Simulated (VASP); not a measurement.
# Sr (Pm-3m) in VASP: single point with LDA

Aim: the single point of Sr with LDA.

Program: VASP 6.6.1. These are calculated values, not measurements. Logs are shortened: lines on timing, memory, paths and dates and some standing lists are left out, and cuts for length are marked.

### Step 1. The cell of the first run

The structure is cubic, space group Pm-3m (No. 221). Conventional cell: a = 4.114 Å, b = 4.114 Å, c = 4.114 Å, α = 90.00°, β = 90.00°, γ = 90.00°. Within 5.4 Å of Sr (site symmetry m-3m) lie 6 Sr at 4.11 Å.

### Step 2. Single point, LDA

INCAR reads:

```
  PREC = Accurate
  ENCUT = 500
  EDIFF = 1E-6
  ISMEAR = -1
  SIGMA = 0.1
  LREAL = F
  LASPH = T
  NELM = 120
  ALGO = Normal
  ISIF = 2
  LWAVE = F
  LCHARG = F
  GGA = CA
  NBANDS = 11
  GGA_COMPAT = F
```

KPOINTS reads:

```
regular mesh
0
Gamma
  4 4 4
```

POSCAR reads:

```
Sr
1.0
    4.1138000000      0.0000000000      0.0000000000
    0.0000000000      4.1138000000      0.0000000000
    0.0000000000      0.0000000000      4.1138000000
Sr
1
Direct
    0.5000000000      0.5000000000      0.5000000000
```

Potentials or basis: VASP PAW LDA potentials, release 64 (Sr_sv).

Command:

```
$ cat potpaw_LDA.64/Sr_sv/POTCAR > POTCAR
$ mpirun -np 1 vasp_std > vasp.out
```

OUTCAR:

```text
PREC = Accurate
   ENCUT = 500
   EDIFF = 1E-6
   ISMEAR = -1
   LREAL = F
   LASPH = T
   NELM = 120
   ISIF = 2
   GGA = CA

 ion  position               nearest neighbor table
   1  0.500  0.500  0.500-

  LATTYP: Found a simple cubic cell.
 ALAT       =     4.1138000000

  Lattice vectors:

 A1 = (   4.1138000000,   0.0000000000,   0.0000000000)
 A2 = (   0.0000000000,   4.1138000000,   0.0000000000)
 A3 = (   0.0000000000,   0.0000000000,   4.1138000000)

Analysis of symmetry for initial positions (statically):
=====================================================================
 Subroutine PRICEL returns:
 Original cell was already a primitive cell.

 Routine SETGRP: Setting up the symmetry group for a
 simple cubic supercell.

 Subroutine GETGRP returns: Found 48 space group operations
 (whereof 48 operations were pure point group operations)
 out of a pool of 48 trial point group operations.

The static configuration has the point symmetry O_h .

Analysis of symmetry for dynamics (positions and initial velocities):
=====================================================================
 Subroutine PRICEL returns:
 Original cell was already a primitive cell.

 Routine SETGRP: Setting up the symmetry group for a
 simple cubic supercell.

 Subroutine GETGRP returns: Found 48 space group operations
 (whereof 48 operations were pure point group operations)
 out of a pool of 48 trial point group operations.

The dynamic configuration has the point symmetry O_h .

 Subroutine INISYM returns: Found 48 space group operations
 (whereof 48 operations are pure point group operations),
 and found     1 'primitive' translations

----------------------------------------------------------------------------------------

                                     Primitive cell

  volume of cell :      69.6193

  direct lattice vectors                    reciprocal lattice vectors
     4.113800000  0.000000000  0.000000000     0.243084253  0.000000000  0.000000000
     0.000000000  4.113800000  0.000000000     0.000000000  0.243084253  0.000000000
     0.000000000  0.000000000  4.113800000     0.000000000  0.000000000  0.243084253

  length of vectors
     4.113800000  4.113800000  4.113800000     0.243084253  0.243084253  0.243084253

  position of ions in fractional coordinates (direct lattice)
     0.500000000  0.500000000  0.500000000
[... 63 lines left out ...]
   EDIFFG = 0.1E-04   stopping-criterion for IOM
   NSW    =      0    number of steps for IOM
   IBRION =     -1    ionic relax: 0-MD 1-quasi-New 2-CG
   NFREE  =      0    steps in history (QN), initial steepest desc. (CG)
   ISIF   =      2    stress and relaxation
   ISYM   =      2    0-nonsym 1-usesym 2-fastsym
   POTIM  = 0.5000    time-step for ionic-motion
   TEBEG  =    0.0;   TEEND  =   0.0 temperature during run
   PSTRESS=    0.0 pullay stress
   NELECT =      10.0000    total number of electrons
   NUPDOWN=      -1.0000    fix difference up-down
   EMIN   =  10.00;   EMAX   =-10.00  energy-range for DOS
   EFERMI =   0.00;   METHOD = LEGACY
   ISMEAR =    -1;   SIGMA  =   0.10  broadening in eV -4-tet -1-fermi 0-gaus
   EFERMI_NEDOS =   21; number of points for ismear=-14 and -15
   IALGO  =     38    algorithm
   IMIX   =      4    mixing-type and parameters
     AMIX     =   0.40;   BMIX     =  1.00
     AMIX_MAG =   1.60;   BMIX_MAG =  1.00
  volume/ion in A,a.u.               =      69.62       469.81
  Fermi-wavevector in a.u.,A,eV,Ry     =   0.857363  1.620182 10.001264  0.735072
  Thomas-Fermi vector in A             =   1.974406
   LORBIT       =      0    0 simple, 1 ext, 2 COOP (PROOUT), +10 PAW based schemes
   GGA     = CA    functional components
   LHFCALC =     F    Hartree Fock is set to
   AEXX    =    0.0000 exact exchange contribution
   IVDW    =     0    specifies the selected vdW correction
   LEPSILON=     F    determine dielectric tensor
   LRPA    =     F    only Hartree local field effects (RPA)
 non-spin polarized calculation
  energy-cutoff  :      500.00
  volume of cell :       69.62
 maximum number of plane-waves:      1800
   NGX = 15   NGY = 15   NGZ = 15

 number of electron      10.0000000 magnetization

 Free energy of the ion-electron system (eV)
  ---------------------------------------------------
  ext. energy  EPLUGINS =         0.00000000
  ---------------------------------------------------
  free energy    TOTEN  =        -1.35735349 eV

  energy without entropy =       -1.27862053  energy(sigma->0) =       -1.31798701

 E-fermi :   0.5215     XC(G=0):  -6.8259

 val. band max:        0.3845491510   @ k =   0.5000   0.5000   0.0000
 cond. band min:       0.5680103274   @ k =   0.5000   0.2500   0.2500
 fundamental gap:      0.1834611764
 Fermi energy:         0.5214621458

 k-point     1 :       0.0000    0.0000    0.0000
  band No.  band energies     occupation
      1     -36.3785      2.00000
      2     -18.3658      2.00000
      3     -18.3658      2.00000
      4     -18.3658      2.00000
      5      -2.6048      2.00000
      6       1.2398      0.00152
      7       1.2398      0.00152
      8       4.6699      0.00000
      9       4.6699      0.00000
     10       4.6699      0.00000
     11       6.8804      0.00000
[... 113 lines left out ...]
 k-point    10 :       0.5000    0.5000    0.5000
  band No.  band energies     occupation
      1     -36.3557      2.00000
      2     -18.4808      2.00000
      3     -18.4808      2.00000
      4     -18.4808      2.00000
      5       1.1949      0.00238
      6       1.1949      0.00238
      7       1.1949      0.00238
      8       4.5283      0.00000
      9       4.5283      0.00000
     10       4.5283      0.00000
     11       4.9520      0.00000

------------------------ aborting loop because EDIFF is reached ----------------------------------------

  FORCE on cell =-STRESS in cart. coord.  units (eV):
  Direction    XX          YY          ZZ          XY          YZ          ZX
  --------------------------------------------------------------------------------------
  -------------------------------------------------------------------------------------
  Total       -0.7037139     -0.7037139     -0.7037139     -0.0000000     -0.0000000      0.0000000
  in kB      -16.1948589    -16.1948589    -16.1948589     -0.0000000     -0.0000000      0.0000000
  external PRESSURE =     -16.1948589 kB  Pullay stress =       0.0000000 kB

 VOLUME and BASIS-vectors are now :
 -----------------------------------------------------------------------------
  energy-cutoff  :      500.00
  volume of cell :       69.62
      direct lattice vectors                 reciprocal lattice vectors
     4.113800000  0.000000000  0.000000000     0.243084253  0.000000000  0.000000000
     0.000000000  4.113800000  0.000000000     0.000000000  0.243084253  0.000000000
     0.000000000  0.000000000  4.113800000     0.000000000  0.000000000  0.243084253

 POSITION                                       TOTAL-FORCE (eV/Angst)
 -----------------------------------------------------------------------------------
      2.05690      2.05690      2.05690         0.000000      0.000000      0.000000
 -----------------------------------------------------------------------------------
    total drift:                                0.000000      0.000000      0.000000

  FREE ENERGIE OF THE ION-ELECTRON SYSTEM (eV)
  ---------------------------------------------------
  free  energy   TOTEN  =        -1.3573534882 eV

  energy  without entropy=       -1.2786205264  energy(sigma->0) =       -1.31798701
```

OSZICAR:

```text
N       E                     dE             d eps       ncg     rms          rms(c)
DAV:   1     0.467501306253E+02    0.46750E+02   -0.46257E+03   220   0.703E+02
DAV:   2     0.218472208804E+01   -0.44565E+02   -0.43784E+02   264   0.153E+02
DAV:   3    -0.114523897695E+01   -0.33300E+01   -0.33024E+01   378   0.344E+01
DAV:   4    -0.135615741316E+01   -0.21092E+00   -0.20987E+00   294   0.524E+00
DAV:   5    -0.136021890694E+01   -0.40615E-02   -0.40612E-02   321   0.702E-01    0.101E+01
DAV:   6    -0.135932266235E+01    0.89624E-03   -0.64689E-03   291   0.944E-01    0.565E+00
DAV:   7    -0.135755433919E+01    0.17683E-02   -0.11282E-02   278   0.117E+00    0.277E-01
DAV:   8    -0.135732902578E+01    0.22531E-03   -0.12304E-03   285   0.199E-01    0.803E-02
DAV:   9    -0.135735328731E+01   -0.24262E-04   -0.10745E-04   303   0.579E-02    0.347E-02
DAV:  10    -0.135735286959E+01    0.41771E-06   -0.14407E-05   293   0.245E-02    0.102E-02
DAV:  11    -0.135735348821E+01   -0.61862E-06   -0.50299E-07   155   0.554E-03
   1 F= -.13573535E+01 E0= -.13179870E+01  d E =-.787330E-01
```

Run time: 7.5 s. Hardware: 1 thread of Intel Xeon 8259CL, shared host; peak memory 0.14 GiB.

Results:

| Quantity | Value |
| --- | --- |
| Free energy | -1.3574 eV |
| Pressure | -1.6 GPa |
| Band gap on the k mesh | zero (band 5 reaches 1.19 eV, above the bottom of band 6 at 0.35 eV) |

Caveat: the k points lie up to 0.38 Å⁻¹ apart.
